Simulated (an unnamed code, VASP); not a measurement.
Two plane-wave programs on Ga2Sb

```
CELL_PARAMETERS angstrom
2.22692 -5.16103 0.00000
2.22692 5.16103 0.00000
0.00000 0.00000 6.43066
ATOMIC_POSITIONS crystal
Ga 0.13386 0.86614 0.46090
Ga 0.13386 0.86614 0.03910
Ga 0.86614 0.13386 0.96090
Ga 0.86614 0.13386 0.53910
Sb 0.39272 0.60728 0.25000
Sb 0.60728 0.39272 0.75000
```

Alike in both runs: functional PBE; k mesh 10 × 10 × 6; occupations gaussian, width 0.1 eV; no spin polarisation.

The unnamed code relaxed the structure, and its values are those at the end. VASP's run is a single point on that final structure, the one shown.

|  | VASP | unnamed code |
| --- | --- | --- |
| version | VASP 6.6.1 | unnamed code |
| potentials or method | VASP PAW PBE potentials, release 64 (Ga_d, Sb) | scalar-relativistic, plane waves, PAW |
| plane-wave cutoff (eV) | 520 | 420 |
| valence electrons in the cell | 62 | 82 |

```csv
,VASP,unnamed code,unnamed code less VASP
gap on the k mesh at the Fermi level (eV),none,none,-
pressure (GPa),0.1,0.0,-0.06
rms of the force components (eV/Å),0.005,0.000,-0.0044
```

A gap of «none» marks a metal or a gap that the smearing closes. VASP's potentials hold 62 valence electrons a cell and the unnamed code's 82, so a difference there can come from the potentials and not from the codes.

Neither program's run includes spin-orbit coupling.

How long it took:

|  | unnamed code | VASP |
| --- | --- | --- |
| wall time | 5.0 min | not given |
| run on | 1 thread | 1 core |
| processor | Arm Neoverse V2 | AMD EPYC 9R45 (Zen 5) |
| launch command | `dft run input.yaml --threads 1 --pin off --max-ram 2560MiB --backend cpu --events-out ev --progress --plain --runs-dir out` | `mpirun -np 1 vasp_std > vasp.out` |

Each run was timed once on a shared host, so it is rough. The unnamed code's time covers its whole relaxation, of 7 steps. The unnamed code was a development build.
